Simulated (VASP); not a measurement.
# MgSi11N15 (a cell with a defect) in VASP: further runs, part 2 of 2

VASP 6.6.1. Earlier steps stand in the parts before.

### Step 3. Single point, PBE, collinear spin

Input file INCAR:

```
  PREC = Accurate
  ENCUT = 520
  EDIFF = 1E-6
  ISMEAR = -1
  SIGMA = 0.01
  LREAL = False
  LASPH = True
  NELM = 200
  ALGO = Normal
  ISIF = 2
  LWAVE = False
  LCHARG = False
  ISPIN = 2
  MAGMOM = 0 0 0 0 0 0 0 0 0 0 0 0.01 0.26 0.01 0 0 0.02 0 0.01 0.01 0.01 0.43 0 0.02 0 0.01 0
  LORBIT = 11
  NUPDOWN = 1.0
  GGA = PE
  NBANDS = 84
  GGA_COMPAT = False
```

Input file KPOINTS:

```
Automatic mesh
0
Gamma
  1 1 1
```

Input file POSCAR:

```
MgSi11N15
1.0
    7.6633883300      0.0000000000      0.0000000000
   -3.8316941700      6.6366889800      0.0000000000
    0.0000000000      0.0000000000      5.8522780000
Si N Mg
11 15 1
Direct
    0.2276763263      0.8167810524      0.3753348286
    0.3908623013      0.2267916564      0.1250646358
    0.8232727464      0.6006910116      0.1250495946
    0.1762661694      0.4008681681      0.3706797264
    0.5945556423      0.7714968273      0.3756227960
    0.7701073766      0.1787070215      0.1250450084
    0.2276608461      0.8167804528      0.8747207382
    0.8241241382      0.5982893066      0.6250352634
    0.1763083050      0.4009354956      0.8794275867
    0.5945412084      0.7714813142      0.8744600805
    0.7865602671      0.1764151700      0.6250473581
    0.3335750066      0.6653025359      0.3788314224
    0.6605666069      0.3357426328      0.1251224364
    0.9646466710      0.6738978285      0.3763607248
    0.3067484410      0.9656200277      0.1250065836
    0.6741792254      0.7121652941      0.1250459286
    0.3175697661      0.2923743419      0.3591934998
    0.0254398122      0.3478578322      0.1250358645
    0.7031222234      0.0354119106      0.3753799986
    0.3335761849      0.6653450674      0.8712146043
    0.9646254205      0.6738803755      0.8737226815
    0.6874753732      1.3365596478      0.6250011690
    0.6719547869      0.7073413902      0.6250374811
    0.3179274685      0.2927864089      0.8909545504
    0.0430912682      0.3254284249      0.6250739013
    0.7031060236      0.0354119328      0.8747087520
    0.3838522148      0.1930685537      0.6251051314
```

Potentials or basis: VASP PAW PBE potentials, release 64 (Si, N, Mg).

The run is started by

```sh
cat potpaw_PBE.64/Si/POTCAR potpaw_PBE.64/N/POTCAR potpaw_PBE.64/Mg/POTCAR > POTCAR
mpirun -np 1 vasp_gam > vasp.out
```

OUTCAR:

```text
PREC = Accurate
   ENCUT = 520
   EDIFF = 1E-6
   ISMEAR = -1
   LREAL = False
   LASPH = True
   NELM = 200
   ISIF = 2
   ISPIN = 2
   LORBIT = 11
   NUPDOWN = 1.0
   GGA = PE

 ion  position               nearest neighbor table
   1  0.228  0.817  0.375-  12 1.72  14 1.75  15 1.77  27 2.90   7 2.92   7 2.93   5 3.00   4 3.01
                             8 3.05   3 3.06   2 3.11
   2  0.391  0.227  0.125-  17 1.65  24 1.65  15 1.77  13 1.80  27 2.94  27 2.94   4 2.96   9 2.96
                             1 3.11   6 3.11   7 3.11   3 3.11
   3  0.823  0.601  0.125-  16 1.74  14 1.74  21 1.74  13 1.77   8 2.93   8 2.93   5 3.04  10 3.04
                             6 3.05   1 3.06   7 3.06   2 3.11
   4  0.176  0.401  0.371-  17 1.66  25 1.73  18 1.76  12 1.77   9 2.87   2 2.96   9 2.98  11 2.99
                             1 3.01   5 3.04   6 3.06  27 3.13
   5  0.595  0.771  0.376-  16 1.73  23 1.74  12 1.74  19 1.76  10 2.92  10 2.93   1 3.00   3 3.04
                             4 3.04   8 3.05  11 3.06   6 3.08
   6  0.770  0.179  0.125-  18 1.72  19 1.75  26 1.75  13 1.78  11 2.93  11 2.93   3 3.05   4 3.06
                             9 3.06   5 3.08  10 3.08   2 3.11
   7  0.228  0.817  0.875-  20 1.72  21 1.75  15 1.77  27 2.90   1 2.92   1 2.93  10 3.00   9 3.01
                             8 3.05   3 3.06   2 3.11
   8  0.824  0.598  0.625-  21 1.73  14 1.73  22 1.74  23 1.74   3 2.93   3 2.93   5 3.05  10 3.05
                             7 3.05   1 3.05  11 3.10  27 3.25
   9  0.176  0.401  0.879-  24 1.66  25 1.73  18 1.76  20 1.77   4 2.87   2 2.96   4 2.98  11 2.99
[... 8 lines left out ...]
  15  0.307  0.966  0.125-   7 1.77   1 1.77   2 1.77
  16  0.674  0.712  0.125-   5 1.73  10 1.73   3 1.74
  17  0.318  0.292  0.359-   2 1.65   4 1.66  27 1.91
  18  0.025  0.348  0.125-   6 1.72   9 1.76   4 1.76
  19  0.703  0.035  0.375-  11 1.74   6 1.75   5 1.76
  20  0.334  0.665  0.871-   7 1.72  10 1.74   9 1.77
  21  0.965  0.674  0.874-   8 1.73   3 1.74   7 1.75
  22  0.687  0.337  0.625-  11 1.74   8 1.74  27 2.02
  23  0.672  0.707  0.625-   5 1.74  10 1.74   8 1.74
  24  0.318  0.293  0.891-   2 1.65   9 1.66  27 1.91
  25  0.043  0.325  0.625-  11 1.71   9 1.73   4 1.73
  26  0.703  0.035  0.875-  11 1.74   6 1.75  10 1.76
  27  0.384  0.193  0.625-  17 1.91  24 1.91  22 2.02   7 2.90   1 2.90   2 2.94   2 2.94   9 3.13
                             4 3.13  11 3.15   8 3.25

  LATTYP: Found a hexagonal cell.
 ALAT       =     7.6633883300
 C/A-ratio  =     0.7636671597

  Lattice vectors:

 A1 = (   7.6633883300,   0.0000000000,   0.0000000000)
 A2 = (  -3.8316941700,   6.6366889800,   0.0000000000)
 A3 = (   0.0000000000,   0.0000000000,   5.8522780000)

Analysis of symmetry for initial positions (statically):
=====================================================================
 Subroutine PRICEL returns:
 Original cell was already a primitive cell.

 Routine SETGRP: Setting up the symmetry group for a
 hexagonal supercell.

 Subroutine GETGRP returns: Found  1 space group operations
 (whereof  1 operations were pure point group operations)
 out of a pool of 24 trial point group operations.

The static configuration has the point symmetry C_1 .

Analysis of symmetry for dynamics (positions and initial velocities):
=====================================================================
 Subroutine PRICEL returns:
 Original cell was already a primitive cell.

 Routine SETGRP: Setting up the symmetry group for a
 hexagonal supercell.

 Subroutine GETGRP returns: Found  1 space group operations
 (whereof  1 operations were pure point group operations)
 out of a pool of 24 trial point group operations.

The dynamic configuration has the point symmetry C_1 .

[... 154 lines left out ...]
   EFERMI_NEDOS =   21; number of points for ismear=-14 and -15
   IALGO  =     38    algorithm
   IMIX   =      4    mixing-type and parameters
     AMIX     =   0.40;   BMIX     =  1.00
     AMIX_MAG =   1.60;   BMIX_MAG =  1.00
  volume/ion in A,a.u.               =      11.02        74.39
  Fermi-wavevector in a.u.,A,eV,Ry     =   1.212749  2.291763 20.010902  1.470760
  Thomas-Fermi vector in A             =   2.348223
   LORBIT       =     11    0 simple, 1 ext, 2 COOP (PROOUT), +10 PAW based schemes
   GGA     = PE    functional components
   LHFCALC =     F    Hartree Fock is set to
   AEXX    =    0.0000 exact exchange contribution
   IVDW    =     0    specifies the selected vdW correction
   LEPSILON=     F    determine dielectric tensor
   LRPA    =     F    only Hartree local field effects (RPA)
 spin polarized calculation
  energy-cutoff  :      520.00
  volume of cell :      297.64
 maximum number of plane-waves:      3980
 NGX is ok and might be reduce to    60
   NGX = 29   NGY = 29   NGZ = 21

 number of electron     120.9999988 magnetization       1.0000002

 Free energy of the ion-electron system (eV)
  ---------------------------------------------------
  ext. energy  EPLUGINS =         0.00000000
  ---------------------------------------------------
  free energy    TOTEN  =      -207.80609367 eV

  energy without entropy =     -207.80609367  energy(sigma->0) =     -207.80609367

 E-fermi :   6.0940     XC(G=0): -10.5154

 val. band max:        5.8899369642   @ k =   0.0000   0.0000   0.0000
 cond. band min:       6.2983794890   @ k =   0.0000   0.0000   0.0000
 fundamental gap:      0.4084425248
 Fermi energy:         6.1831519339

 spin component 1

 k-point     1 :       0.0000    0.0000    0.0000
  band No.  band energies     occupation
      1     -11.9183      1.00000
      2     -10.6412      1.00000
      3     -10.2979      1.00000
      4     -10.0547      1.00000
      5      -9.7850      1.00000
      6      -9.6535      1.00000
[... 64 lines left out ...]
     71      11.6583      0.00000
     72      11.7745      0.00000
 Fermi energy:         6.0940115525

 spin component 2

 k-point     1 :       0.0000    0.0000    0.0000
  band No.  band energies     occupation
      1     -11.8686      1.00000
      2     -10.6307      1.00000
      3     -10.2849      1.00000
      4      -9.9171      1.00000
      5      -9.6990      1.00000
      6      -9.6386      1.00000
[... 64 lines left out ...]
     71      11.6644      0.00000
     72      11.7796      0.00000
 [bands above 72 left out]

------------------------ aborting loop because EDIFF is reached ----------------------------------------

  FORCE on cell =-STRESS in cart. coord.  units (eV):
  Direction    XX          YY          ZZ          XY          YZ          ZX
  --------------------------------------------------------------------------------------
  -------------------------------------------------------------------------------------
  Total        7.7834879     -1.1602022     20.1242814     -1.7571145      0.0071397     -0.0016979
  in kB       41.8974499     -6.2452095    108.3262520     -9.4583069      0.0384319     -0.0091396
  external PRESSURE =      47.9928308 kB  Pullay stress =       0.0000000 kB

 VOLUME and BASIS-vectors are now :
 -----------------------------------------------------------------------------
  energy-cutoff  :      520.00
  volume of cell :      297.64
      direct lattice vectors                 reciprocal lattice vectors
     7.663388330  0.000000000  0.000000000     0.130490582  0.075338772  0.000000000
    -3.831694170  6.636688980  0.000000000     0.000000000  0.150677545  0.000000000
     0.000000000  0.000000000  5.852278000     0.000000000  0.000000000  0.170873632

 POSITION                                       TOTAL-FORCE (eV/Angst)
 -----------------------------------------------------------------------------------
     -1.38488      5.42072      2.19656        -0.014397     -0.008287     -0.009565
      2.12633      1.50515      0.73191         0.033990     -0.002607     -0.000446
      4.00739      3.98660      0.73182         0.001205     -0.001295      0.000048
     -0.18521      2.66044      2.16932        -0.004744      0.001421      0.021471
      1.60017      5.12018      2.19825         0.012659      0.002450     -0.002576
      5.21688      1.18602      0.73180        -0.012234     -0.004970      0.000430
[... 19 lines left out ...]
      5.25249      0.23502      5.11904         0.000353      0.001578     -0.004927
      2.20183      1.28134      3.65829         0.006327      0.002913     -0.000429
 -----------------------------------------------------------------------------------
    total drift:                                0.000548     -0.000355      0.000016

  FREE ENERGIE OF THE ION-ELECTRON SYSTEM (eV)
  ---------------------------------------------------
  free  energy   TOTEN  =      -207.8060936714 eV

  energy  without entropy=     -207.8060936708  energy(sigma->0) =     -207.80609367

 total charge

# of ion       s       p       d       tot
------------------------------------------
    1        0.714   0.904   0.000   1.618
    2        0.687   1.015   0.000   1.701
    3        0.661   0.950   0.000   1.611
    4        0.669   0.986   0.000   1.656
    5        0.663   0.960   0.000   1.622
    6        0.664   0.956   0.000   1.620
[... 19 lines left out ...]
   26        1.203   2.738   0.000   3.941
   27        0.192   0.224   0.080   0.495
--------------------------------------------------
tot         25.885  51.604   0.080  77.569

 magnetization (x)

# of ion       s       p       d       tot
------------------------------------------
    1        0.000  -0.001   0.000  -0.001
    2       -0.001  -0.003   0.000  -0.004
    3       -0.001  -0.002   0.000  -0.003
    4       -0.000  -0.000   0.000  -0.000
    5       -0.000  -0.000   0.000  -0.000
    6       -0.001  -0.002   0.000  -0.003
[... 19 lines left out ...]
   26       -0.000   0.008   0.000   0.008
   27       -0.001  -0.002   0.001  -0.001
--------------------------------------------------
tot          0.011   0.684   0.001   0.697
```

It took 2.3 min on 1 thread of Intel Xeon 8481C, shared host; peak memory 0.53 GiB.

Results:

```
Free energy                                           : -207.8061 eV
Pressure                                              : 4.8 GPa
Largest force                                         : 0.034 eV/Å
Net moment                                            : 1.00 μB per cell
Site moments                                          : Si -0.00, -0.01 (each value once); N +0.01, +0.23, -0.00, +0.02, +0.41 (each value once); Mg -0.00 μB
Valence electrons inside the program's atomic spheres : Si 1.62, 1.70, 1.61, 1.66, 1.64 (each value once); N 3.95, 3.86, 3.88, 3.96, 3.98, 3.94, 3.82 (each value once); Mg 0.49
```

Forces on the atoms (eV/Å):
```
Si  -0.014 -0.008 -0.010
Si   0.034 -0.003  0.000
Si   0.001 -0.001  0.000
Si  -0.005  0.001  0.021
Si   0.013  0.002 -0.003
Si  -0.012 -0.005  0.000
Si  -0.015 -0.008  0.009
Si  -0.015 -0.005  0.000
Si  -0.005  0.001 -0.021
Si   0.013  0.002  0.003
Si  -0.008 -0.018  0.000
N    0.002 -0.006 -0.003
N   -0.008 -0.009  0.000
N   -0.002  0.004  0.009
N   -0.006  0.028  0.001
N   -0.008  0.002  0.000
N    0.000 -0.004 -0.012
N    0.012  0.009  0.000
N    0.000  0.002  0.005
N    0.002 -0.006  0.004
N   -0.002  0.003 -0.009
N    0.010  0.007  0.000
N    0.002  0.001  0.000
N    0.000 -0.005  0.013
N    0.005  0.011  0.000
N    0.000  0.002 -0.005
Mg   0.006  0.003  0.000
```

Stress tensor (GPa, compression positive):
```
 4.19 -0.95  0.00
-0.95 -0.62  0.00
 0.00  0.00 10.83
```

Caveat: the k points lie up to 1.07 Å⁻¹ apart, too coarse for converged energies, forces and pressures; the total moment is fixed, so each spin has its own Fermi level and the state may be an excited one.
